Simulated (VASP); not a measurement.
# GaN (Fm-3m) in VASP: notebook

GaN is run at these levels: PBE, LDA; tasks: single point.

Program: VASP 6.6.1. These are calculated values, not measurements. Logs are shortened: lines on timing, memory, paths and dates and some standing lists are left out, and cuts for length are marked.

## 1. The cell of the first run

Symmetry: Fm-3m, No. 225, cubic system. The conventional cell has a = 4.217 Å, b = 4.217 Å, c = 4.217 Å, α = 90.00°, β = 90.00°, γ = 90.00°. Ga (site symmetry m-3m) has 6 N at 2.11 Å within 2.8 Å. N (site symmetry m-3m) has 6 Ga at 2.11 Å within 2.8 Å.

## 2. Single point, PBE

INCAR reads:

```
SYSTEM = GaN
ALGO = Normal
EDIFF = 1E-6
ENCUT = 600
GGA = PE
GGA_COMPAT = .FALSE.
ISIF = 2
ISMEAR = 0
LASPH = .TRUE.
LCHARG = .FALSE.
LREAL = .FALSE.
LWAVE = .FALSE.
NBANDS = 16
NELM = 120
PREC = Accurate
SIGMA = 0.01
```

KPOINTS reads:

```
k-points
0
G
  6 6 6
  0 0 0
```

POSCAR reads:

```
GaN
1.0
    0.0000000000      2.1085153689      2.1085153689
    2.1085153689      0.0000000000      2.1085153689
    2.1085153689      2.1085153689      0.0000000000
Ga N
1 1
Direct
    0.5000000000      0.5000000000      0.5000000000
    0.0000000000      0.0000000000      0.0000000000
```

Potentials or basis: VASP PAW PBE potentials, release 64 (Ga_d, N).

The run is started by

```console
> cat potpaw_PBE.64/Ga_d/POTCAR potpaw_PBE.64/N/POTCAR > POTCAR
> mpirun -np 1 vasp_std > vasp.out
```

OUTCAR:

```text
SYSTEM = GaN
   EDIFF = 1E-6
   ENCUT = 600
   GGA = PE
   ISIF = 2
   ISMEAR = 0
   LASPH = .TRUE.
   LREAL = .FALSE.
   NELM = 120
   PREC = Accurate

 ion  position               nearest neighbor table
   1  0.500  0.500  0.500-   2 2.11   2 2.11   2 2.11   2 2.11   2 2.11   2 2.11
   2  0.000  0.000  0.000-   1 2.11   1 2.11   1 2.11   1 2.11   1 2.11   1 2.11

  LATTYP: Found a face centered cubic cell.
 ALAT       =     4.2170307378

  Lattice vectors:

 A1 = (   0.0000000000,   2.1085153689,   2.1085153689)
 A2 = (   2.1085153689,   0.0000000000,   2.1085153689)
 A3 = (   2.1085153689,   2.1085153689,   0.0000000000)

Analysis of symmetry for initial positions (statically):
=====================================================================
 Subroutine PRICEL returns:
 Original cell was already a primitive cell.

 Routine SETGRP: Setting up the symmetry group for a
 face centered cubic supercell.

 Subroutine GETGRP returns: Found 48 space group operations
 (whereof 48 operations were pure point group operations)
 out of a pool of 48 trial point group operations.

The static configuration has the point symmetry O_h .

Analysis of symmetry for dynamics (positions and initial velocities):
=====================================================================
 Subroutine PRICEL returns:
 Original cell was already a primitive cell.

 Routine SETGRP: Setting up the symmetry group for a
 face centered cubic supercell.

 Subroutine GETGRP returns: Found 48 space group operations
 (whereof 48 operations were pure point group operations)
 out of a pool of 48 trial point group operations.

The dynamic configuration has the point symmetry O_h .

 Subroutine INISYM returns: Found 48 space group operations
 (whereof 48 operations are pure point group operations),
 and found     1 'primitive' translations

----------------------------------------------------------------------------------------

                                     Primitive cell

  volume of cell :      18.7482

  direct lattice vectors                    reciprocal lattice vectors
     0.000000000  2.108515369  2.108515369    -0.237133676  0.237133676  0.237133676
     2.108515369  0.000000000  2.108515369     0.237133676 -0.237133676  0.237133676
     2.108515369  2.108515369  0.000000000     0.237133676  0.237133676 -0.237133676

  length of vectors
     2.981891031  2.981891031  2.981891031     0.410727575  0.410727575  0.410727575

  position of ions in fractional coordinates (direct lattice)
     0.500000000  0.500000000  0.500000000
     0.000000000  0.000000000  0.000000000

  ion indices of the primitive-cell ions
   primitive index   ion index
                 1           1
                 2           2

----------------------------------------------------------------------------------------

 KPOINTS: k-points

Automatic generation of k-mesh.
 Grid dimensions read from file:
 generate k-points for:    6    6    6

 Generating k-lattice:

  Cartesian coordinates                     Fractional coordinates (reciprocal lattice)
    -0.039522279  0.039522279  0.039522279     0.166666667  0.000000000  0.000000000
     0.039522279 -0.039522279  0.039522279     0.000000000  0.166666667  0.000000000
     0.039522279  0.039522279 -0.039522279     0.000000000  0.000000000  0.166666667

  Length of vectors
     0.068454596  0.068454596  0.068454596

  Shift w.r.t. Gamma in fractional coordinates (k-lattice)
     0.000000000  0.000000000  0.000000000

 Subroutine IBZKPT returns following result:
 ===========================================

 Found     16 irreducible k-points:

 Following reciprocal coordinates:
            Coordinates               Weight
  0.000000  0.000000  0.000000      1.000000
  0.166667  0.000000  0.000000      8.000000
  0.333333  0.000000  0.000000      8.000000
  0.500000  0.000000  0.000000      4.000000
  0.166667  0.166667  0.000000      6.000000
  0.333333  0.166667  0.000000     24.000000
[... 8 lines left out ...]
 -0.333333  0.333333  0.166667     24.000000
 -0.333333  0.500000  0.166667     12.000000
   k-points           NKPTS =     16   k-points in BZ     NKDIM =     16   number of bands    NBANDS=     16
   number of dos      NEDOS =    301   number of ions     NIONS =      2
   total plane-waves  NPLWV =  13824
   dimension x,y,z NGX =    24 NGY =   24 NGZ =   24
   dimension x,y,z NGXF=    48 NGYF=   48 NGZF=   48
   ions per type =               1   1
   NGX,Y,Z   is equivalent  to a cutoff of  13.38, 13.38, 13.38 a.u.
   NGXF,Y,Z  is equivalent  to a cutoff of  26.76, 26.76, 26.76 a.u.
 SYSTEM =  GaN
   PREC   = accura    normal or accurate (medium, high low for compatibility)
   ISTART =      0    job   : 0-new  1-cont  2-samecut
   ICHARG =      2    charge: 1-file 2-atom 10-const
   ISPIN  =      1    spin polarized calculation?
   LNONCOLLINEAR =      F non collinear calculations
   LSORBIT =      F    spin-orbit coupling
   LASPH  =      T    aspherical Exc in radial PAW
   ENCUT  =  600.0 eV  44.10 Ry    6.64 a.u.   5.96  5.96  5.96*2*pi/ulx,y,z
   NELM   =    120;   NELMIN=  2; NELMDL= -5     # of ELM steps
   EDIFF  = 0.1E-05   stopping-criterion for ELM
   LREAL  =      F    real-space projection
   EDIFFG = 0.1E-04   stopping-criterion for IOM
   NSW    =      0    number of steps for IOM
   IBRION =     -1    ionic relax: 0-MD 1-quasi-New 2-CG
   NFREE  =      0    steps in history (QN), initial steepest desc. (CG)
   ISIF   =      2    stress and relaxation
   ISYM   =      2    0-nonsym 1-usesym 2-fastsym
   POTIM  = 0.5000    time-step for ionic-motion
   TEBEG  =    0.0;   TEEND  =   0.0 temperature during run
   PSTRESS=    0.0 pullay stress
   NELECT =      18.0000    total number of electrons
   NUPDOWN=      -1.0000    fix difference up-down
   EMIN   =  10.00;   EMAX   =-10.00  energy-range for DOS
   EFERMI =   0.00;   METHOD = LEGACY
   ISMEAR =     0;   SIGMA  =   0.01  broadening in eV -4-tet -1-fermi 0-gaus
   EFERMI_NEDOS =   21; number of points for ismear=-14 and -15
   IALGO  =     38    algorithm
   IMIX   =      4    mixing-type and parameters
     AMIX     =   0.40;   BMIX     =  1.00
     AMIX_MAG =   1.60;   BMIX_MAG =  1.00
  volume/ion in A,a.u.               =       9.37        63.26
  Fermi-wavevector in a.u.,A,eV,Ry     =   1.615024  3.051952 35.488097  2.608302
  Thomas-Fermi vector in A             =   2.709838
   LORBIT       =      0    0 simple, 1 ext, 2 COOP (PROOUT), +10 PAW based schemes
   GGA     = PE    functional components
   LHFCALC =     F    Hartree Fock is set to
   AEXX    =    0.0000 exact exchange contribution
   IVDW    =     0    specifies the selected vdW correction
   LEPSILON=     F    determine dielectric tensor
   LRPA    =     F    only Hartree local field effects (RPA)
 non-spin polarized calculation
 Gauss-broadening in eV      SIGMA  =   0.01
  energy-cutoff  :      600.00
  volume of cell :       18.75
 maximum number of plane-waves:       636
   NGX = 11   NGY = 11   NGZ = 11

 number of electron      18.0000008 magnetization

 Free energy of the ion-electron system (eV)
  ---------------------------------------------------
  ext. energy  EPLUGINS =         0.00000000
  ---------------------------------------------------
  free energy    TOTEN  =       -11.17423427 eV

  energy without entropy =      -11.17423427  energy(sigma->0) =      -11.17423427

 E-fermi :   8.0853     XC(G=0): -13.1173

 val. band max:        8.0032921870   @ k =  -0.1667   0.1667   0.0000
 cond. band min:       8.6182899454   @ k =   0.5000   0.5000   0.0000
 fundamental gap:      0.6149977584
 Fermi energy:         8.0853391160

 k-point     1 :       0.0000    0.0000    0.0000
  band No.  band energies     occupation
      1      -9.3807      2.00000
      2      -6.0093      2.00000
      3      -6.0093      2.00000
      4      -6.0093      2.00000
      5      -5.9131      2.00000
      6      -5.9131      2.00000
[... 8 lines left out ...]
     15      23.9030      0.00000
     16      23.9030      0.00000

 k-point     2 :       0.1667    0.0000    0.0000
  band No.  band energies     occupation
      1      -8.8439      2.00000
      2      -6.0302      2.00000
      3      -6.0077      2.00000
      4      -6.0077      2.00000
      5      -5.9228      2.00000
      6      -5.9228      2.00000
[... 8 lines left out ...]
     15      24.6243      0.00000
     16      24.6243      0.00000

 k-point     3 :       0.3333    0.0000    0.0000
  band No.  band energies     occupation
      1      -7.4284      2.00000
      2      -6.1130      2.00000
      3      -6.1130      2.00000
      4      -6.0749      2.00000
      5      -5.8303      2.00000
      6      -5.8303      2.00000
[... 8 lines left out ...]
     15      27.6367      0.00000
     16      27.6367      0.00000

 k-point     4 :       0.5000    0.0000    0.0000
  band No.  band energies     occupation
      1      -6.2256      2.00000
      2      -6.2118      2.00000
      3      -6.1707      2.00000
      4      -6.1707      2.00000
      5      -5.7776      2.00000
      6      -5.7776      2.00000
[... 8 lines left out ...]
     15      31.2167      0.00000
     16      31.2167      0.00000
[... 172 lines left out ...]
 k-point    14 :       0.5000    0.3333    0.1667
  band No.  band energies     occupation
      1      -7.4284      2.00000
      2      -6.0837      2.00000
      3      -6.0233      2.00000
      4      -5.9022      2.00000
      5      -5.8076      2.00000
      6      -4.8042      2.00000
[... 8 lines left out ...]
     15      30.0717      0.00000
     16      32.4246      0.00000

 k-point    15 :      -0.3333    0.3333    0.1667
  band No.  band energies     occupation
      1      -7.3137      2.00000
      2      -6.0810      2.00000
      3      -5.9900      2.00000
      4      -5.9817      2.00000
      5      -5.7583      2.00000
      6      -3.8852      2.00000
[... 8 lines left out ...]
     15      26.8087      0.00000
     16      34.1068      0.00000

 k-point    16 :      -0.3333    0.5000    0.1667
  band No.  band energies     occupation
      1      -7.5504      2.00000
      2      -6.1092      2.00000
      3      -5.9321      2.00000
      4      -5.8780      2.00000
      5      -5.7222      2.00000
      6      -3.1603      2.00000
[... 8 lines left out ...]
     15      29.8656      0.00000
     16      35.8381      0.00000

------------------------ aborting loop because EDIFF is reached ----------------------------------------

  FORCE on cell =-STRESS in cart. coord.  units (eV):
  Direction    XX          YY          ZZ          XY          YZ          ZX
  --------------------------------------------------------------------------------------
  -------------------------------------------------------------------------------------
  Total        1.0230597      1.0230597      1.0230597      0.0000000     -0.0000000      0.0000000
  in kB       87.4281401     87.4281401     87.4281401      0.0000000     -0.0000000      0.0000000
  external PRESSURE =      87.4281401 kB  Pullay stress =       0.0000000 kB

 VOLUME and BASIS-vectors are now :
 -----------------------------------------------------------------------------
  energy-cutoff  :      600.00
  volume of cell :       18.75
      direct lattice vectors                 reciprocal lattice vectors
     0.000000000  2.108515369  2.108515369    -0.237133676  0.237133676  0.237133676
     2.108515369  0.000000000  2.108515369     0.237133676 -0.237133676  0.237133676
     2.108515369  2.108515369  0.000000000     0.237133676  0.237133676 -0.237133676

 POSITION                                       TOTAL-FORCE (eV/Angst)
 -----------------------------------------------------------------------------------
      2.10852      2.10852      2.10852         0.000000     -0.000000     -0.000000
      0.00000      0.00000      0.00000        -0.000000      0.000000      0.000000
 -----------------------------------------------------------------------------------
    total drift:                                0.000000     -0.000000      0.000000

  FREE ENERGIE OF THE ION-ELECTRON SYSTEM (eV)
  ---------------------------------------------------
  free  energy   TOTEN  =       -11.1742342704 eV

  energy  without entropy=      -11.1742342704  energy(sigma->0) =      -11.17423427
```

Wall time 4.9 s (1 thread of Intel Xeon 6975P-C (Granite Rapids), shared host); peak memory 0.13 GiB.

Results:

```
Free energy            : -11.1742 eV
Pressure               : 8.7 GPa
Band gap on the k mesh : 0.61 eV, indirect (least direct gap 2.83 eV)
```

Caveat: the k points lie up to 0.43 Å⁻¹ apart. A k mesh can miss the band edges.

(Part 1 of 2 ends here.)
